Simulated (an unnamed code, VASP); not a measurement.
# One calculation of TaSnO, two programs

File INCAR:

```
  PREC = Accurate
  ENCUT = 520
  EDIFF = 1E-6
  ISMEAR = 0
  SIGMA = 0.2
  LREAL = F
  LASPH = T
  NELM = 60
  ALGO = Normal
  ISIF = 2
  LWAVE = F
  LCHARG = T
  GGA = PE
  LELF = T
  LVHAR = T
  NBANDS = 40
```

Contents of KPOINTS:

```
regular mesh
0
Gamma
  6 6 4
```

File POSCAR:

```
TaSnO
1.0
    4.0615271233      0.0000000000      0.0000000000
    0.0000000000      4.0615271233      0.0000000000
    0.0000000000      0.0000000000      7.7157969667
Ta Sn O
2 2 2
Direct
    0.0000000000      0.0000000000      0.0000000000
    0.0000000000      0.0000000000      0.5000000000
    0.5000000000      0.5000000000      0.0000000000
    0.5000000000      0.5000000000      0.5000000000
    0.0000000000      0.0000000000      0.2500000000
    0.0000000000      0.0000000000      0.7500000000
```

Input for the unnamed code:

```yaml
crystal:
  lattice:
    - [4.0615271233, 0.0, 0.0]
    - [0.0, 4.0615271233, 0.0]
    - [0.0, 0.0, 7.7157969667]
  atoms:
    - { symbol: Ta, position: [0.0, 0.0, 0.0] }
    - { symbol: Ta, position: [0.0, 0.0, 0.5] }
    - { symbol: Sn, position: [0.5, 0.5, 0.0] }
    - { symbol: Sn, position: [0.5, 0.5, 0.5] }
    - { symbol: O, position: [0.0, 0.0, 0.25] }
    - { symbol: O, position: [0.0, 0.0, 0.75] }
basis:
  ecutwfc: 420
kpoints:
  mp_grid: { grid: [6, 6, 4] }
hamiltonian:
  xc: pbe
scf:
  occupations: { method: gaussian, width: 0.2 }
  lower_state_search: "off"
output:
  forces: true
  stress: true
  eigenvalues: true
```

Alike in both runs: task single point; functional PBE; k mesh 6 × 6 × 4; occupations gaussian, width 0.2 eV; no spin polarisation.

```csv
,VASP,unnamed code
version,VASP 6.6.1,unnamed code
potentials or method,"VASP PAW PBE potentials, release 64 (Ta_pv, Sn_d, O)","scalar-relativistic, plane waves, PAW"
plane-wave cutoff (eV),520,420
valence electrons in the cell,62,66
```

|  | VASP | unnamed code | unnamed code less VASP |
| --- | --- | --- | --- |
| gap on the k mesh at the Fermi level (eV) | none | none | - |
| pressure (GPa) | 0.1 | -0.1 | -0.19 |
| traceless stress, the component that is largest in VASP (GPa) | 1.05 | 0.48 | -0.577 |

A gap of «none» marks a metal or a gap that the smearing closes. The functional is the same, so the differences come from potentials, cutoffs and numerics. VASP's potentials hold 62 valence electrons a cell and the unnamed code's 66, so a difference there can come from the potentials and not from the codes.

Spin-orbit coupling is off throughout.

Run times:

- unnamed code: 8 s of wall time on 1 thread of an Arm Neoverse V2, started by `dft run input.yaml --threads 1 --pin off --max-ram 2560MiB --backend cpu --events-out ev --progress --plain --runs-dir out`.

Each run was timed once on a host shared with other jobs, which can slow it. A time includes anything else that the run computed. The unnamed code was a development build. These times show the scale of the cost.
